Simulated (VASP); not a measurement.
Set up this calculation in VASP 6.6.1, as the native input.

| Item | Value |
| --- | --- |
| Task | single point |
| Functional | PBE |
| Potentials or basis | VASP PAW PBE potentials, release 64 (F, Ag, S) |
| Cutoff | 520 eV |
| k mesh | 4 × 5 × 4, shifted |
| Occupations | methfessel-paxton, width 0.0871 eV |
| Spin | no spin polarisation |
| Dipole correction | no |
| Further INCAR settings | ALGO = Normal; EDIFF = 1e-07; NBANDS = 40 |

The structure of AgSF6 lies in POSCAR:

```
AgSF6
1.0
    5.0973830000      0.0000000000      0.0000000000
   -2.4772360000      4.5097930000      0.0000000000
    0.0674000000     -2.6894970000      4.8161260000
F Ag S
6 1 1
Direct
    0.2508000000      0.8537000000      0.7367000000
    0.7492000000      0.1463000000      0.2633000000
    0.5758000000      0.4399000000      0.7232000000
    0.4242000000      0.5601000000      0.2768000000
    0.8644000000      0.1243000000      0.7376000000
    0.1356000000      0.8757000000      0.2624000000
    0.0000000000      0.0000000000      0.0000000000
    0.5000000000      0.0000000000      0.5000000000
```

One way to write it, as run:

INCAR

```
SYSTEM = AgSF6
PREC = Accurate
ENCUT = 520
EDIFF = 1E-7
ISMEAR = 1
SIGMA = 0.0871
LREAL = .FALSE.
LASPH = .TRUE.
NELM = 100
ALGO = Normal
ISIF = 2
LWAVE = .FALSE.
LCHARG = .FALSE.
GGA = PE
NBANDS = 40
```

KPOINTS

```
Automatic mesh
0
Gamma
  4 5 4
  0.5 0.5 0
```

Potentials or basis: VASP PAW PBE potentials, release 64 (F, Ag, S).

Command:

```console
$ cat potpaw_PBE.64/F/POTCAR potpaw_PBE.64/Ag/POTCAR potpaw_PBE.64/S/POTCAR > POTCAR
$ mpirun -np 1 vasp_std > vasp.out
```

It gave:

```json
{
  "Pressure": "-0.3 GPa",
  "Largest force": "1.792 eV/Å",
  "Band gap on the k mesh": "zero (an odd number of electrons rules out a gap without spin polarisation)"
}
```

Caveat: an odd number of electrons without spin polarisation forces a metal; a magnetic or distorted state may lie lower.

It took 2.6 min on 1 thread of Intel(R) Xeon(R) Platinum 8488C (Sapphire Rapids), with other jobs on the host, peak memory 0.32 GiB.
